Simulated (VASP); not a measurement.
# Ti16SO31 (a cell with a defect) in VASP: single point with PBE

Aim: the single point of Ti16SO31 (a cell with a defect) with PBE.

All numbers are computed with VASP 6.6.1; they aren't measurements. Logs are shortened: lines on timing, memory, paths and dates and some standing lists are left out, and cuts for length are marked.

## (1) The cell of the first run

The cell holds a defect, 48 atoms: a = 10.679 Å, b = 7.493 Å, c = 10.528 Å, α = 70.39°, β = 41.37°, γ = 68.23°.

## (2) Single point, PBE

Input file INCAR:

```
SYSTEM = Ti16SO31
ALGO = Normal
EDIFF = 1E-6
ENCUT = 520
GGA = PE
ISIF = 2
ISMEAR = -1
LASPH = .TRUE.
LCHARG = .FALSE.
LREAL = Auto
LUSENCCL = .FALSE.
LWAVE = .FALSE.
NBANDS = 222
NELM = 100
PREC = Accurate
SIGMA = 0.01
```

Input file KPOINTS:

```
k-points
0
G
  3 3 3
  0 0 0
```

Input file POSCAR:

```
Ti16SO31
1.0
    0.0000000000      9.1850000000      5.4470000000
    5.1450000000      0.0000000000      5.4470000000
    5.1450000000      9.1850000000      0.0000000000
Ti S O
16 1 31
Direct
    0.4486563925      0.4465324163      0.6608734569
    0.9524641262      0.9596526095      0.1795007634
    0.9089290558      0.1874721055      0.4543438987
    0.4265766953      0.7099323189      0.9652498861
    0.1824086009      0.4171194958      0.4459647239
    0.6970426557      0.9216998687      0.9415002277
    0.4587299529      0.9491620849      0.4092131139
    0.9602782900      0.4486800259      0.9089529212
    0.0612787644      0.0431936891      0.8120766418
    0.5465402323      0.5462954349      0.3130539969
    0.5880644126      0.3214685850      0.0429460382
    0.0866353265      0.8299535805      0.5339335449
    0.3159722933      0.1260969635      0.0465191426
    0.8168014595      0.5806982460      0.5586275336
    0.0138727255      0.5659163202      0.1051482898
    0.5488406213      0.0385872034      0.5824068344
    0.3344968171      0.4891176232      0.9420241842
    0.8214630370      0.0451133594      0.4130127072
    0.7067916369      0.4004659162      0.5590055241
    0.2065567828      0.9034640727      0.0667043941
    0.4000877378      0.2087641627      0.3317825264
    0.9012813279      0.7077258310      0.8278397372
    0.5605571917      0.8263052221      0.2070414143
    0.0628470294      0.3250418290      0.7055429424
    0.1702119105      0.9392024540      0.5971512249
    0.6737070146      0.4359232067      0.0968499576
    0.7964176139      0.0959716013      0.9399505915
    0.2857866294      0.5993905649      0.4458300341
    0.0621836818      0.2796436326      0.1861164438
    0.5876435157      0.7835365310      0.6818312438
    0.9258216627      0.6756451949      0.3007875937
    0.4386017341      0.1569278052      0.7872644781
    0.0284505722      0.8244256089      0.9854263499
    0.5243760406      0.3200021976      0.4777141085
    0.1681590605      0.9961346618      0.3201584028
    0.6745939304      0.4908369090      0.8268829720
    0.4911816397      0.1645359447      0.0300175620
    0.9875412773      0.6658612910      0.5184443068
    0.3301805074      0.0151754751      0.6592281237
    0.8193720799      0.5216127184      0.1610535741
    0.4768614823      0.6693566225      0.5098195806
    0.9805345284      0.1701520569      0.0103401027
    0.3505847243      0.5245746490      0.1761942844
    0.8416109038      0.0146788182      0.6694028231
    0.0167863555      0.3421524911      0.4681175253
    0.5177955419      0.8614684718      0.9735283717
    0.1703068865      0.4810797122      0.8323699651
    0.6741175411      0.9732524168      0.3322559359
```

Potentials or basis: VASP PAW PBE potentials, release 64 (Ti_sv, S, O).

Launch:

```bash
> cat potpaw_PBE.64/Ti_sv/POTCAR potpaw_PBE.64/S/POTCAR potpaw_PBE.64/O/POTCAR > POTCAR
> mpirun -np 1 vasp_std > vasp.out
```

OUTCAR:

```text
SYSTEM = Ti16SO31
   EDIFF = 1E-6
   ENCUT = 520
   GGA = PE
   ISIF = 2
   ISMEAR = -1
   LASPH = .TRUE.
   LREAL = Auto
   NELM = 100
   PREC = Accurate

 ion  position               nearest neighbor table
   1  0.449  0.447  0.661-  41 1.81  34 1.89  47 1.96  19 1.99  32 2.12  17 2.30  10 2.84
   2  0.952  0.960  0.180-  42 1.85  20 1.90  18 1.91  48 2.04  33 2.04  31 2.08
   3  0.909  0.187  0.454-  19 1.86  44 1.90  29 1.93  18 1.96  45 2.01  35 2.06
   4  0.427  0.710  0.965-  46 1.81  20 1.87  43 1.89  30 2.02  36 2.10  17 2.37
   5  0.182  0.417  0.446-  45 1.88  21 1.91  24 1.93  43 1.96  38 2.02  28 2.05
   6  0.697  0.922  0.942-  22 1.88  46 1.88  23 1.94  27 1.95  44 1.97  37 2.03
   7  0.459  0.949  0.409-  48 1.84  21 1.91  23 1.91  39 2.00  41 2.02  25 2.08
   8  0.960  0.449  0.909-  47 1.82  22 1.92  24 1.92  40 1.99  42 2.01  26 2.07
   9  0.061  0.043  0.812-  33 1.90  25 1.91  39 1.93  27 1.94  42 2.01  24 2.03
  10  0.547  0.546  0.313-  26 1.87  28 1.89  34 1.91  40 1.97  23 2.02  41 2.04   1 2.84
  11  0.588  0.321  0.043-  36 1.85  26 1.89  37 1.92  27 1.95  43 1.99  21 2.09
  12  0.087  0.830  0.534-  35 1.83  25 1.93  28 1.94  44 1.96  38 2.00  22 2.14
  13  0.316  0.126  0.047-  37 1.87  32 1.91  29 1.92  35 2.04  46 2.13  20 2.24  17 2.59
  14  0.817  0.581  0.559-  38 1.85  36 1.94  30 1.94  31 1.95  45 1.98  19 2.09
  15  0.014  0.566  0.105-  40 1.82  31 1.86  33 1.91  29 2.05  47 2.16  17 2.32
  16  0.549  0.039  0.582-  39 1.87  32 1.88  30 1.91  18 1.98  48 2.01  34 2.05
  17  0.334  0.489  0.942-   1 2.30  15 2.32   4 2.37  13 2.59
  18  0.821  0.045  0.413-   2 1.91   3 1.96  16 1.98
  19  0.707  0.400  0.559-   3 1.86   1 1.99  14 2.09
  20  0.207  0.903  0.067-   4 1.87   2 1.90  13 2.24
  21  0.400  0.209  0.332-   7 1.91   5 1.91  11 2.09
  22  0.901  0.708  0.828-   6 1.88   8 1.92  12 2.14
  23  0.561  0.826  0.207-   7 1.91   6 1.94  10 2.02
[... 23 lines left out ...]
  47  0.170  0.481  0.832-   8 1.82   1 1.96  15 2.16
  48  0.674  0.973  0.332-   7 1.84  16 2.01   2 2.04

  LATTYP: Found a face centered orthorhombic cell.
 ALAT       =    10.2900000000
 B/A-ratio  =     1.0586977648
 C/A-ratio  =     1.7852283771

  Lattice vectors:

 A1 = (  -0.0000000000,   9.1850000000,   5.4470000000)
 A2 = (  -5.1450000000,   9.1850000000,   0.0000000000)
 A3 = (  -5.1450000000,   0.0000000000,   5.4470000000)

Analysis of symmetry for initial positions (statically):
=====================================================================
 Subroutine PRICEL returns:
 Original cell was already a primitive cell.

 Routine SETGRP: Setting up the symmetry group for a
 face centered orthorhombic supercell.

 Subroutine GETGRP returns: Found  1 space group operations
 (whereof  1 operations were pure point group operations)
 out of a pool of  8 trial point group operations.

The static configuration has the point symmetry C_1 .

Analysis of symmetry for dynamics (positions and initial velocities):
=====================================================================
 Subroutine PRICEL returns:
 Original cell was already a primitive cell.

 Routine SETGRP: Setting up the symmetry group for a
 face centered orthorhombic supercell.

 Subroutine GETGRP returns: Found  1 space group operations
 (whereof  1 operations were pure point group operations)
 out of a pool of  8 trial point group operations.

The dynamic configuration has the point symmetry C_1 .

 Subroutine INISYM returns: Found  1 space group operations
 (whereof  1 operations are pure point group operations),
 and found     1 'primitive' translations

----------------------------------------------------------------------------------------

                                     Primitive cell

  volume of cell :     514.8159

  direct lattice vectors                    reciprocal lattice vectors
     0.000000000  9.185000000  5.447000000    -0.097181730  0.054436581  0.091793648
     5.145000000  0.000000000  5.447000000     0.097181730 -0.054436581  0.091793648
     5.145000000  9.185000000  0.000000000     0.097181730  0.054436581 -0.091793648

  length of vectors
    10.678671921  7.492718732 10.527832161     0.144338851  0.144338851  0.144338851

  position of ions in fractional coordinates (direct lattice)
     0.448656392  0.446532416  0.660873457
     0.952464126  0.959652609  0.179500763
     0.908929056  0.187472105  0.454343899
     0.426576695  0.709932319  0.965249886
     0.182408601  0.417119496  0.445964724
     0.697042656  0.921699869  0.941500228
[... 40 lines left out ...]
     0.170306887  0.481079712  0.832369965
     0.674117541  0.973252417  0.332255936

  ion indices of the primitive-cell ions
   primitive index   ion index
                 1           1
                 2           2
                 3           3
                 4           4
                 5           5
                 6           6
[... 40 lines left out ...]
                47          47
                48          48

----------------------------------------------------------------------------------------

 KPOINTS: k-points

Automatic generation of k-mesh.
 Grid dimensions read from file:
 generate k-points for:    3    3    3

 Generating k-lattice:

  Cartesian coordinates                     Fractional coordinates (reciprocal lattice)
    -0.032393910  0.018145527  0.030597883     0.333333333  0.000000000  0.000000000
     0.032393910 -0.018145527  0.030597883     0.000000000  0.333333333  0.000000000
     0.032393910  0.018145527 -0.030597883     0.000000000  0.000000000  0.333333333

  Length of vectors
     0.048112950  0.048112950  0.048112950

  Shift w.r.t. Gamma in fractional coordinates (k-lattice)
     0.000000000  0.000000000  0.000000000

 Subroutine IBZKPT returns following result:
 ===========================================

 Found     14 irreducible k-points:

 Following reciprocal coordinates:
            Coordinates               Weight
  0.000000  0.000000  0.000000      1.000000
  0.333333  0.000000  0.000000      2.000000
 -0.333333 -0.333333 -0.333333      2.000000
  0.000000  0.333333  0.000000      2.000000
  0.000000  0.000000  0.333333      2.000000
  0.333333  0.333333  0.000000      2.000000
 -0.333333  0.333333  0.000000      2.000000
  0.333333  0.333333 -0.333333      2.000000
  0.333333  0.000000  0.333333      2.000000
 -0.333333  0.000000  0.333333      2.000000
  0.333333 -0.333333  0.333333      2.000000
  0.000000  0.333333  0.333333      2.000000
 -0.333333  0.333333  0.333333      2.000000
  0.000000  0.333333 -0.333333      2.000000
   k-points           NKPTS =     14   k-points in BZ     NKDIM =     14   number of bands    NBANDS=    222
   number of dos      NEDOS =    301   number of ions     NIONS =     48
   total plane-waves  NPLWV = 358400
   dimension x,y,z NGX =    80 NGY =   56 NGZ =   80
   dimension x,y,z NGXF=   160 NGYF=  112 NGZF=  160
   ions per type =              16   1  31
   NGX,Y,Z   is equivalent  to a cutoff of  12.45, 12.43, 12.63 a.u.
   NGXF,Y,Z  is equivalent  to a cutoff of  24.91, 24.85, 25.27 a.u.
 SYSTEM =  Ti16SO31
   PREC   = accura    normal or accurate (medium, high low for compatibility)
   ISTART =      0    job   : 0-new  1-cont  2-samecut
   ICHARG =      2    charge: 1-file 2-atom 10-const
   ISPIN  =      1    spin polarized calculation?
   LNONCOLLINEAR =      F non collinear calculations
   LSORBIT =      F    spin-orbit coupling
   LASPH  =      T    aspherical Exc in radial PAW
   ENCUT  =  520.0 eV  38.22 Ry    6.18 a.u.  19.86 13.93 19.57*2*pi/ulx,y,z
   NELM   =    100;   NELMIN=  2; NELMDL= -5     # of ELM steps
   EDIFF  = 0.1E-05   stopping-criterion for ELM
   LREAL  =      T    real-space projection
   EDIFFG = 0.1E-04   stopping-criterion for IOM
   NSW    =      0    number of steps for IOM
   IBRION =     -1    ionic relax: 0-MD 1-quasi-New 2-CG
   NFREE  =      0    steps in history (QN), initial steepest desc. (CG)
   ISIF   =      2    stress and relaxation
   ISYM   =      2    0-nonsym 1-usesym 2-fastsym
   POTIM  = 0.5000    time-step for ionic-motion
   TEBEG  =    0.0;   TEEND  =   0.0 temperature during run
   PSTRESS=    0.0 pullay stress
   NELECT =     384.0000    total number of electrons
   NUPDOWN=      -1.0000    fix difference up-down
   EMIN   =  10.00;   EMAX   =-10.00  energy-range for DOS
   EFERMI =   0.00;   METHOD = LEGACY
   ISMEAR =    -1;   SIGMA  =   0.01  broadening in eV -4-tet -1-fermi 0-gaus
   EFERMI_NEDOS =   21; number of points for ismear=-14 and -15
   IALGO  =     38    algorithm
   IMIX   =      4    mixing-type and parameters
     AMIX     =   0.40;   BMIX     =  1.00
     AMIX_MAG =   1.60;   BMIX_MAG =  1.00
  volume/ion in A,a.u.               =      10.73        72.38
  Fermi-wavevector in a.u.,A,eV,Ry     =   1.484686  2.805650 29.991219  2.204292
  Thomas-Fermi vector in A             =   2.598192
   LORBIT       =      0    0 simple, 1 ext, 2 COOP (PROOUT), +10 PAW based schemes
   GGA     = PE    functional components
   LHFCALC =     F    Hartree Fock is set to
   AEXX    =    0.0000 exact exchange contribution
   IVDW    =     0    specifies the selected vdW correction
   LEPSILON=     F    determine dielectric tensor
   LRPA    =     F    only Hartree local field effects (RPA)
 non-spin polarized calculation
  energy-cutoff  :      520.00
  volume of cell :      514.82
 maximum number of plane-waves:     13888
   NGX = 39   NGY = 27   NGZ = 39

 number of electron     383.9999999 magnetization

 Free energy of the ion-electron system (eV)
  ---------------------------------------------------
  ext. energy  EPLUGINS =         0.00000000
  ---------------------------------------------------
  free energy    TOTEN  =      -424.35321186 eV

  energy without entropy =     -424.35321186  energy(sigma->0) =     -424.35321186

 E-fermi :   5.3244     XC(G=0): -11.2565

 val. band max:        4.9428111833   @ k =   0.0000   0.0000   0.0000
 cond. band min:       6.7242359296   @ k =   0.0000   0.0000   0.0000
 fundamental gap:      1.7814247462
 Fermi energy:         5.3244263710

 k-point     1 :       0.0000    0.0000    0.0000
  band No.  band energies     occupation
      1     -52.1239      2.00000
      2     -52.1135      2.00000
      3     -52.0819      2.00000
      4     -52.0704      2.00000
      5     -52.0613      2.00000
      6     -52.0377      2.00000
[... 2887 lines left out ...]
    203       7.4458      0.00000
    204       7.4646      0.00000
 [bands above 204 left out]

------------------------ aborting loop because EDIFF is reached ----------------------------------------

  FORCE on cell =-STRESS in cart. coord.  units (eV):
  Direction    XX          YY          ZZ          XY          YZ          ZX
  --------------------------------------------------------------------------------------
  -------------------------------------------------------------------------------------
  Total       27.9021848     35.0300351     30.8227627      4.2943504      7.0669543      0.9250555
  in kB       86.8354148    109.0182595     95.9246524     13.3646058     21.9933281      2.8788991
  external PRESSURE =      97.2594422 kB  Pullay stress =       0.0000000 kB

 VOLUME and BASIS-vectors are now :
 -----------------------------------------------------------------------------
  energy-cutoff  :      520.00
  volume of cell :      514.82
      direct lattice vectors                 reciprocal lattice vectors
     0.000000000  9.185000000  5.447000000    -0.097181730  0.054436581  0.091793648
     5.145000000  0.000000000  5.447000000     0.097181730 -0.054436581  0.091793648
     5.145000000  9.185000000  0.000000000     0.097181730  0.054436581 -0.091793648

 POSITION                                       TOTAL-FORCE (eV/Angst)
 -----------------------------------------------------------------------------------
      5.69760     10.19103      4.87609         0.046015      0.074465     -0.029916
      5.86094     10.39710     10.41530        -0.005299      0.010415     -0.044199
      3.30214     12.52166      5.97210        -0.009549     -0.007105      0.005979
      8.61881     12.78393      6.19056        -0.051947     -0.039049     -0.041154
      4.44057      5.77161      3.26563         0.006070      0.030243      0.014292
      9.58616     15.05002      8.81729         0.008324      0.013114      0.008413
[... 40 lines left out ...]
      6.75770      9.20959      3.54810        -0.009992      0.028468      0.043203
      6.71684      9.24354      8.97322        -0.034695      0.020887      0.045749
 -----------------------------------------------------------------------------------
    total drift:                               -0.038280     -0.015151     -0.027551

  FREE ENERGIE OF THE ION-ELECTRON SYSTEM (eV)
  ---------------------------------------------------
  free  energy   TOTEN  =      -424.3532118587 eV

  energy  without entropy=     -424.3532118587  energy(sigma->0) =     -424.35321186
```

It took 10 min on 1 × NVIDIA H100 80GB with 1 thread of AMD EPYC 7R13 (Zen 3), shared host; peak memory 2.3 GiB.

Results:

```yaml
Free_energy: -424.3532 eV
Pressure: 9.7 GPa
Largest_force: 0.093 eV/Å
Band_gap_on_the_k_mesh: 1.78 eV
```

Forces in eV/Å, atoms in the order of the input:
```
Ti   0.046  0.074 -0.030
Ti  -0.005  0.010 -0.044
Ti  -0.010 -0.007  0.006
Ti  -0.052 -0.039 -0.041
Ti   0.006  0.030  0.014
Ti   0.008  0.013  0.008
Ti   0.003 -0.018 -0.037
Ti   0.001 -0.026 -0.051
Ti   0.008 -0.020  0.009
Ti   0.002  0.002  0.025
Ti  -0.009  0.024 -0.031
Ti  -0.013  0.034 -0.033
Ti  -0.004 -0.031 -0.030
Ti   0.003 -0.038 -0.031
Ti  -0.057  0.040  0.029
Ti   0.001  0.004  0.021
S    0.001  0.007 -0.007
O    0.015  0.027  0.005
O    0.032 -0.021  0.002
O    0.013  0.004  0.011
O   -0.006  0.001  0.010
O   -0.023  0.006  0.007
O   -0.017 -0.018  0.005
O   -0.010 -0.012  0.003
O   -0.012 -0.007  0.005
O   -0.015 -0.007  0.010
O    0.003  0.013  0.012
O    0.003 -0.003 -0.013
O    0.017 -0.037  0.014
O   -0.004  0.004 -0.014
O    0.030  0.019  0.002
O    0.006  0.001  0.011
O   -0.019 -0.004 -0.012
O   -0.058 -0.010 -0.039
O   -0.026 -0.023  0.049
O   -0.012 -0.010  0.031
O    0.013  0.019  0.022
O    0.030  0.015  0.044
O    0.024 -0.003 -0.025
O    0.025 -0.025 -0.045
O    0.038 -0.018  0.049
O    0.031 -0.020  0.043
O    0.029  0.002 -0.012
O    0.036  0.000 -0.025
O   -0.036 -0.011 -0.027
O    0.007  0.010  0.009
O   -0.010  0.028  0.043
O   -0.035  0.021  0.046
```

Stress tensor (GPa, compression positive):
```
 8.68  1.34  0.29
 1.34 10.90  2.20
 0.29  2.20  9.59
```

Levels at points of the mesh, in eV from the valence-band top:
| k point | band 190 | band 191 | band 192 | band 193 | band 194 | band 195 |
| --- | --- | --- | --- | --- | --- | --- |
| (0.00, 0.00, 0.00) | -0.42 | -0.22 | 0.00 | 1.78 | 2.16 | 2.26 |
